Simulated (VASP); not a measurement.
# Lu (Fd-3m) in VASP: a series of runs, part 2 of 2

VASP 6.6.1. Earlier steps stand in the parts before.

**3. Electric field gradients, PBE (52.90 Å³/atom)**

This run uses another cell than the first one, of 52.90 Å³/atom.

Contents of INCAR:

```
PREC = Accurate ; ENCUT = 520
EDIFF = 1E-8 ; ISMEAR = -1
SIGMA = 0.03 ; LREAL = False
LASPH = True ; NELM = 60
ALGO = Normal ; ISIF = 2
LWAVE = False ; LCHARG = False
GGA = PE ; LEFG = True
NBANDS = 32
```

Contents of KPOINTS:

```
Automatic mesh
0
Gamma
  11 11 11
```

Contents of POSCAR:

```
Lu
1.0
    0.0000000000      3.7538415337      3.7538415337
    3.7538415337      0.0000000000      3.7538415337
    3.7538415337      3.7538415337      0.0000000000
Lu
2
Direct
    0.0000000000      0.0000000000      0.0000000000
    0.2500000000      0.2500000000      0.2500000000
```

Potentials or basis: VASP PAW PBE potentials, release 64 (Lu).

Run with:

```sh
cat potpaw_PBE.64/Lu/POTCAR > POTCAR
mpirun -np 1 vasp_std > vasp.out
```

OUTCAR:

```text
PREC = Accurate
   ENCUT = 520
   EDIFF = 1E-8
   ISMEAR = -1
   LREAL = False
   LASPH = True
   NELM = 60
   ISIF = 2
   GGA = PE

 ion  position               nearest neighbor table
   1  0.000  0.000  0.000-   2 3.25   2 3.25   2 3.25   2 3.25
   2  0.250  0.250  0.250-   1 3.25   1 3.25   1 3.25   1 3.25

  LATTYP: Found a face centered cubic cell.
 ALAT       =     7.5076830674

  Lattice vectors:

 A1 = (   0.0000000000,   3.7538415337,   3.7538415337)
 A2 = (   3.7538415337,   0.0000000000,   3.7538415337)
 A3 = (   3.7538415337,   3.7538415337,   0.0000000000)

Analysis of symmetry for initial positions (statically):
=====================================================================
 Subroutine PRICEL returns:
 Original cell was already a primitive cell.

 Routine SETGRP: Setting up the symmetry group for a
 face centered cubic supercell.

 Subroutine GETGRP returns: Found 48 space group operations
 (whereof 24 operations were pure point group operations)
 out of a pool of 48 trial point group operations.

The static configuration has the point symmetry T_d .
 The point group associated with its full space group is O_h .

Analysis of symmetry for dynamics (positions and initial velocities):
=====================================================================
 Subroutine PRICEL returns:
 Original cell was already a primitive cell.

 Routine SETGRP: Setting up the symmetry group for a
 face centered cubic supercell.

 Subroutine GETGRP returns: Found 48 space group operations
 (whereof 24 operations were pure point group operations)
 out of a pool of 48 trial point group operations.

The dynamic configuration has the point symmetry T_d .
[... 156 lines left out ...]
      1     -57.4342      2.00000
      2     -57.3914      2.00000
      3     -28.1533      2.00000
      4     -28.1533      2.00000
      5     -28.1533      2.00000
      6     -27.9195      2.00000
[... 829 lines left out ...]
     31       1.8717      0.00000
     32       3.7439      0.00000

 [... further k-points ...]

------------------------ aborting loop because EDIFF is reached ----------------------------------------

  FORCE on cell =-STRESS in cart. coord.  units (eV):
  Direction    XX          YY          ZZ          XY          YZ          ZX
  --------------------------------------------------------------------------------------
  -------------------------------------------------------------------------------------
  Total       -0.3583185     -0.3583185     -0.3583185      0.0000000      0.0000000     -0.0000000
  in kB       -5.4265279     -5.4265279     -5.4265279      0.0000000      0.0000000     -0.0000000
  external PRESSURE =      -5.4265279 kB  Pullay stress =       0.0000000 kB

 VOLUME and BASIS-vectors are now :
 -----------------------------------------------------------------------------
  energy-cutoff  :      520.00
  volume of cell :      105.79
      direct lattice vectors                 reciprocal lattice vectors
     0.000000000  3.753841534  3.753841534    -0.133196885  0.133196885  0.133196885
     3.753841534  0.000000000  3.753841534     0.133196885 -0.133196885  0.133196885
     3.753841534  3.753841534  0.000000000     0.133196885  0.133196885 -0.133196885

 POSITION                                       TOTAL-FORCE (eV/Angst)
 -----------------------------------------------------------------------------------
      0.00000      0.00000      0.00000         0.000000      0.000000      0.000000
      1.87692      1.87692      1.87692        -0.000000     -0.000000     -0.000000
 -----------------------------------------------------------------------------------
    total drift:                               -0.000000     -0.000000      0.000000

  FREE ENERGIE OF THE ION-ELECTRON SYSTEM (eV)
  ---------------------------------------------------
  free  energy   TOTEN  =        -5.0463991319 eV

  energy  without entropy=       -5.0302799785  energy(sigma->0) =       -5.03833956

 Electric field gradients (V/A^2)
---------------------------------------------------------------------
 ion       V_xx      V_yy      V_zz      V_xy      V_xz      V_yz
---------------------------------------------------------------------
   1       0.000    -0.000    -0.000    -0.004    -0.004    -0.004
   2       0.000    -0.000    -0.000    -0.004    -0.004    -0.004
---------------------------------------------------------------------

 Electric field gradients after diagonalization (V/A^2)
 (convention: |V_zz| > |V_xx| > |V_yy|)
----------------------------------------------------------------------
 ion       V_xx      V_yy      V_zz     asymmetry (V_yy - V_xx)/ V_zz
----------------------------------------------------------------------
   1       0.004     0.004    -0.007       0.000
   2       0.004     0.004    -0.007       0.000
----------------------------------------------------------------------

           NMR quadrupolar parameters

 Cq : quadrupolar parameter    Cq=e*Q*V_zz/h
 eta: asymmetry parameters     (V_yy - V_xx)/ V_zz
 Q  : nuclear electric quadrupole moment in mb (millibarn)
----------------------------------------------------------------------
 ion       Cq(MHz)       eta       Q (mb)
----------------------------------------------------------------------
   1      -0.000       0.000       1.000
   2      -0.000       0.000       1.000
----------------------------------------------------------------------
```

OSZICAR:

```text
N       E                     dE             d eps       ncg     rms          rms(c)
DAV:   1     0.354916017651E+03    0.35492E+03   -0.19580E+04  4840   0.495E+03
DAV:   2     0.359501532744E+02   -0.31897E+03   -0.30535E+03  4368   0.646E+02
DAV:   3     0.190737832421E+00   -0.35759E+02   -0.35065E+02  4328   0.143E+02
DAV:   4    -0.498738647582E+01   -0.51781E+01   -0.50953E+01  5952   0.356E+01
DAV:   5    -0.512645076080E+01   -0.13906E+00   -0.13886E+00  5032   0.588E+00    0.276E+00
DAV:   6    -0.505602736205E+01    0.70423E-01   -0.31268E-01  5952   0.467E+00    0.116E+00
DAV:   7    -0.504406300897E+01    0.11964E-01   -0.68783E-02  5680   0.110E+00    0.279E-01
DAV:   8    -0.504550371261E+01   -0.14407E-02   -0.74231E-03  5424   0.731E-01    0.145E-01
DAV:   9    -0.504639532892E+01   -0.89162E-03   -0.16037E-03  4760   0.201E-01    0.179E-02
DAV:  10    -0.504640437361E+01   -0.90447E-05   -0.23873E-04  5344   0.698E-02    0.261E-02
DAV:  11    -0.504639960139E+01    0.47722E-05   -0.67790E-05  4816   0.374E-02    0.127E-02
DAV:  12    -0.504639885488E+01    0.74651E-06   -0.12615E-05  5280   0.247E-02    0.163E-03
DAV:  13    -0.504639905116E+01   -0.19627E-06   -0.55707E-07  5592   0.305E-03    0.802E-04
DAV:  14    -0.504639913774E+01   -0.86586E-07   -0.61843E-08  3912   0.160E-03    0.755E-04
DAV:  15    -0.504639919354E+01   -0.55796E-07   -0.12456E-08  3480   0.668E-04    0.585E-04
DAV:  16    -0.504639913902E+01    0.54517E-07   -0.68352E-09  2920   0.602E-04    0.576E-05
DAV:  17    -0.504639913187E+01    0.71523E-08   -0.14734E-09  2528   0.301E-04
   1 F= -.50463991E+01 E0= -.50383396E+01  d E =-.161192E-01
```

stdout:

```text
POSCAR found type information on POSCAR Lu
 POSCAR found :  1 types and       2 ions
 scaLAPACK will be used
 LDA part: xc-table for (Slater+PW92), standard interpolation
 POSCAR, INCAR and KPOINTS ok, starting setup
 FFT: planning ... GRIDC
 FFT: planning ... GRID_SOFT
 FFT: planning ... GRID
 WAVECAR not read
 entering main loop
ion   1

ion   2
```

Wall time 2.7 min (1 thread of Intel Xeon Platinum 8559C (Emerald Rapids), shared host); peak memory 0.34 GiB.

What came out:

| Quantity | Value |
| --- | --- |
| Free energy | -5.0464 eV |
| Pressure | -0.5 GPa |
| Band gap on the k mesh | zero (bands 25 and 26 overlap by 0.96 eV) |
| Largest electric field gradient by atom | zero within the noise of the run |

Levels at points of the mesh, in eV from the Fermi level:
| k point | band 22 | band 23 | band 24 | band 25 | band 26 | band 27 |
| --- | --- | --- | --- | --- | --- | --- |
| (0.00, 0.00, 0.00) | -5.96 | -4.41 | 0.37 | 0.37 | 0.39 | 0.39 |

Caveat: spin-orbit coupling is left out, which moves the levels of the heavy elements.

**4. Electric field gradients, PBE**

This run uses another cell than the first one, of 52.90 Å³/atom.

Contents of INCAR:

```
PREC     = Accurate       # precision mode
ENCUT    = 520            # plane-wave cutoff, eV
EDIFF    = 1E-8           # SCF threshold, eV
ISMEAR   = -4             # smearing method
SIGMA    = 0.1            # smearing width, eV
LREAL    = False          # projectors in reciprocal space
LASPH    = True           # aspherical terms in the spheres
NELM     = 100            # most SCF steps
ALGO     = Normal         # electronic algorithm
ISIF     = 2              # what is computed and relaxed
LWAVE    = False          # write WAVECAR
LCHARG   = False          # write CHGCAR
GGA      = PE             # functional
LEFG     = True         
NBANDS   = 32             # bands
```

KPOINTS is that of step 3.

POSCAR is that of step 3.

Potentials or basis: VASP PAW PBE potentials, release 64 (Lu).

Run with:

```sh
cat potpaw_PBE.64/Lu/POTCAR > POTCAR
mpirun -np 1 vasp_std > vasp.out
```

OUTCAR:

```text
PREC = Accurate
   ENCUT = 520
   EDIFF = 1E-8
   ISMEAR = -4
   LREAL = False
   LASPH = True
   NELM = 100
   ISIF = 2
   GGA = PE

 ion  position               nearest neighbor table
   1  0.000  0.000  0.000-   2 3.25   2 3.25   2 3.25   2 3.25
   2  0.250  0.250  0.250-   1 3.25   1 3.25   1 3.25   1 3.25

  LATTYP: Found a face centered cubic cell.
 ALAT       =     7.5076830674

  Lattice vectors:

 A1 = (   0.0000000000,   3.7538415337,   3.7538415337)
 A2 = (   3.7538415337,   0.0000000000,   3.7538415337)
 A3 = (   3.7538415337,   3.7538415337,   0.0000000000)

Analysis of symmetry for initial positions (statically):
=====================================================================
 Subroutine PRICEL returns:
 Original cell was already a primitive cell.

 Routine SETGRP: Setting up the symmetry group for a
 face centered cubic supercell.

 Subroutine GETGRP returns: Found 48 space group operations
 (whereof 24 operations were pure point group operations)
 out of a pool of 48 trial point group operations.

The static configuration has the point symmetry T_d .
 The point group associated with its full space group is O_h .

Analysis of symmetry for dynamics (positions and initial velocities):
=====================================================================
 Subroutine PRICEL returns:
 Original cell was already a primitive cell.

 Routine SETGRP: Setting up the symmetry group for a
 face centered cubic supercell.

 Subroutine GETGRP returns: Found 48 space group operations
 (whereof 24 operations were pure point group operations)
 out of a pool of 48 trial point group operations.

The dynamic configuration has the point symmetry T_d .
[... 159 lines left out ...]
      1     -57.4325      2.00000
      2     -57.3897      2.00000
      3     -28.1517      2.00000
      4     -28.1517      2.00000
      5     -28.1517      2.00000
      6     -27.9179      2.00000
[... 829 lines left out ...]
     31       1.8724      0.00000
     32       3.7452      0.00000

 [... further k-points ...]

------------------------ aborting loop because EDIFF is reached ----------------------------------------

  FORCE on cell =-STRESS in cart. coord.  units (eV):
  Direction    XX          YY          ZZ          XY          YZ          ZX
  --------------------------------------------------------------------------------------
  -------------------------------------------------------------------------------------
  Total       -0.3285435     -0.3285435     -0.3285435      0.0000000      0.0000000      0.0000000
  in kB       -4.9756030     -4.9756030     -4.9756030      0.0000000      0.0000000      0.0000000
  external PRESSURE =      -4.9756030 kB  Pullay stress =       0.0000000 kB

 VOLUME and BASIS-vectors are now :
 -----------------------------------------------------------------------------
  energy-cutoff  :      520.00
  volume of cell :      105.79
      direct lattice vectors                 reciprocal lattice vectors
     0.000000000  3.753841534  3.753841534    -0.133196885  0.133196885  0.133196885
     3.753841534  0.000000000  3.753841534     0.133196885 -0.133196885  0.133196885
     3.753841534  3.753841534  0.000000000     0.133196885  0.133196885 -0.133196885

 POSITION                                       TOTAL-FORCE (eV/Angst)
 -----------------------------------------------------------------------------------
      0.00000      0.00000      0.00000         0.000000      0.000000      0.000000
      1.87692      1.87692      1.87692        -0.000000     -0.000000     -0.000000
 -----------------------------------------------------------------------------------
    total drift:                               -0.000000     -0.000000      0.000000

  FREE ENERGIE OF THE ION-ELECTRON SYSTEM (eV)
  ---------------------------------------------------
  free  energy   TOTEN  =        -5.0207737641 eV

  energy  without entropy=       -5.0207737641  energy(sigma->0) =       -5.02077376

 Electric field gradients (V/A^2)
---------------------------------------------------------------------
 ion       V_xx      V_yy      V_zz      V_xy      V_xz      V_yz
---------------------------------------------------------------------
   1       0.000    -0.000     0.000    -0.004    -0.004    -0.004
   2       0.000    -0.000    -0.000    -0.004    -0.004    -0.004
---------------------------------------------------------------------

 Electric field gradients after diagonalization (V/A^2)
 (convention: |V_zz| > |V_xx| > |V_yy|)
----------------------------------------------------------------------
 ion       V_xx      V_yy      V_zz     asymmetry (V_yy - V_xx)/ V_zz
----------------------------------------------------------------------
   1       0.004     0.004    -0.007       0.000
   2       0.004     0.004    -0.007       0.000
----------------------------------------------------------------------

           NMR quadrupolar parameters

 Cq : quadrupolar parameter    Cq=e*Q*V_zz/h
 eta: asymmetry parameters     (V_yy - V_xx)/ V_zz
 Q  : nuclear electric quadrupole moment in mb (millibarn)
----------------------------------------------------------------------
 ion       Cq(MHz)       eta       Q (mb)
----------------------------------------------------------------------
   1      -0.000       0.000       1.000
   2      -0.000       0.000       1.000
----------------------------------------------------------------------
```

OSZICAR:

```text
N       E                     dE             d eps       ncg     rms          rms(c)
DAV:   1     0.355465337150E+03    0.35547E+03   -0.19580E+04  4840   0.495E+03
DAV:   2     0.360641210461E+02   -0.31940E+03   -0.30629E+03  4368   0.649E+02
DAV:   3     0.231978452759E+00   -0.35832E+02   -0.35159E+02  4328   0.144E+02
DAV:   4    -0.495987851178E+01   -0.51919E+01   -0.51243E+01  5952   0.357E+01
DAV:   5    -0.509917139319E+01   -0.13929E+00   -0.13912E+00  5032   0.588E+00    0.275E+00
DAV:   6    -0.503037305919E+01    0.68798E-01   -0.30989E-01  5960   0.465E+00    0.116E+00
DAV:   7    -0.501849362347E+01    0.11879E-01   -0.68449E-02  5672   0.109E+00    0.280E-01
DAV:   8    -0.501989858791E+01   -0.14050E-02   -0.75048E-03  5408   0.733E-01    0.144E-01
DAV:   9    -0.502077035718E+01   -0.87177E-03   -0.16032E-03  4768   0.200E-01    0.176E-02
DAV:  10    -0.502077887786E+01   -0.85207E-05   -0.23588E-04  5360   0.692E-02    0.259E-02
DAV:  11    -0.502077434270E+01    0.45352E-05   -0.69943E-05  4824   0.385E-02    0.134E-02
DAV:  12    -0.502077350092E+01    0.84178E-06   -0.13054E-05  5256   0.256E-02    0.165E-03
DAV:  13    -0.502077367324E+01   -0.17232E-06   -0.55114E-07  5560   0.302E-03    0.743E-04
DAV:  14    -0.502077377558E+01   -0.10234E-06   -0.74151E-08  3968   0.177E-03    0.750E-04
DAV:  15    -0.502077382789E+01   -0.52309E-07   -0.10197E-08  3304   0.642E-04    0.620E-04
DAV:  16    -0.502077377345E+01    0.54439E-07   -0.77114E-09  3040   0.594E-04    0.655E-05
DAV:  17    -0.502077376406E+01    0.93860E-08   -0.14052E-09  2528   0.288E-04
   1 F= -.50207738E+01 E0= -.50207738E+01  d E =0.000000E+00
```

stdout:

```text
POSCAR found type information on POSCAR Lu
 POSCAR found :  1 types and       2 ions
 scaLAPACK will be used
 LDA part: xc-table for (Slater+PW92), standard interpolation
 POSCAR, INCAR and KPOINTS ok, starting setup
 FFT: planning ... GRIDC
 FFT: planning ... GRID_SOFT
 FFT: planning ... GRID
 WAVECAR not read
 entering main loop
ion   1

ion   2

 -----------------------------------------------------------------------------
|                                                                             |
|           W    W    AA    RRRRR   N    N  II  N    N   GGGG   !!!           |
|           W    W   A  A   R    R  NN   N  II  NN   N  G    G  !!!           |
|           W    W  A    A  R    R  N N  N  II  N N  N  G       !!!           |
|           W WW W  AAAAAA  RRRRR   N  N N  II  N  N N  G  GGG   !            |
|           WW  WW  A    A  R   R   N   NN  II  N   NN  G    G                |
|           W    W  A    A  R    R  N    N  II  N    N   GGGG   !!!           |
|                                                                             |
|     Tetrahedron method does not include variations of the Fermi             |
|     occupations, so forces and stress will be inaccurate. We suggest        |
|     using a different smearing scheme ISMEAR = 1 or 2 for metals in         |
|     relaxations.                                                            |
|                                                                             |
 -----------------------------------------------------------------------------
```

It took 2.6 min on 1 thread of Intel Xeon Platinum 8559C (Emerald Rapids), shared host; peak memory 0.33 GiB.

Results:

```yaml
Free_energy: -5.0208 eV
Pressure: -0.5 GPa
Band_gap_on_the_k_mesh: zero (bands 25 and 26 overlap by 0.96 eV)
Largest_electric_field_gradient_by_atom: zero within the noise of the run
```

Levels at points of the mesh, in eV from the Fermi level:
| k point | band 22 | band 23 | band 24 | band 25 | band 26 | band 27 |
| --- | --- | --- | --- | --- | --- | --- |
| (0.00, 0.00, 0.00) | -5.96 | -4.40 | 0.38 | 0.38 | 0.39 | 0.39 |

Caveat: spin-orbit coupling is left out, which moves the levels of the heavy elements.

**5. Summary**

```csv
cell,smearing,gap on the mesh (eV),pressure (GPa)
"a = 5.266 Å, angles 60.0°, 2 atoms",fermi-dirac 0.03 eV,none,-0.3
"a = 5.309 Å, angles 60.0°, 2 atoms",fermi-dirac 0.03 eV,none,-0.5
"a = 5.309 Å, angles 60.0°, 2 atoms",tetrahedron,none,-0.5
```

Alike in all rows: task electric field gradients; level PBE; potentials or basis VASP PAW PBE potentials, release 64 (Lu); no spin polarisation; k mesh 11 × 11 × 11; cutoff (eV) 520.

Caveats: spin-orbit coupling is left out, which moves the levels of the heavy elements.

Absolute energies hang on the potentials; compare differences alone.
